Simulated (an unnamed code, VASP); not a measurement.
# One calculation of GeCl2, two programs

```
CELL_PARAMETERS angstrom
0.00000 3.30962 3.30962
3.30962 0.00000 3.30962
3.30962 3.30962 0.00000
ATOMIC_POSITIONS crystal
Ge 0.00000 0.00000 0.00000
Cl 0.25000 0.25000 0.25000
Cl 0.75000 0.75000 0.75000
```

Alike in both runs: task single point; functional r2SCAN; k mesh 6 × 6 × 6; occupations gaussian, width 0.02 eV; no spin polarisation.

|  | VASP | unnamed code |
| --- | --- | --- |
| version | VASP 6.6.1 | unnamed code |
| potentials or method | VASP PAW PBE potentials, release 64 (Ge_d, Cl) | scalar-relativistic, plane waves, PAW |
| plane-wave cutoff (eV) | 550 | 500 |
| valence electrons in the cell | 28 | 28 |

VASP gave:

| Property | Result |
| --- | --- |
| gap on the k mesh at the Fermi level (eV) | 2.94 |
| pressure (GPa) | -1.0 |

Estimate the unnamed code's values.

gap on the k mesh at the Fermi level (eV): 2.93; pressure (GPa): -0.9.

VASP's potentials were made for PBE, not for r2SCAN. The unnamed code's warnings: stress scf threshold loose.

Time and hardware:

|  | VASP | unnamed code |
| --- | --- | --- |
| wall time | not given | 1.8 s |
| run on | 1 core | 1 thread |
| processor | Intel Xeon (Emerald Rapids) | AMD EPYC 9R45 (Zen 5) |
| launch command | `mpirun -np 1 vasp_std > vasp.out` | `dft run input.yaml --threads 1 --pin off --max-ram 2048MiB --backend cpu --events-out ev --progress --plain --runs-dir out` |

Each time is that of a single run on a host shared with other jobs, which can slow it. A time includes anything else that the run computed. The unnamed code was a development build.
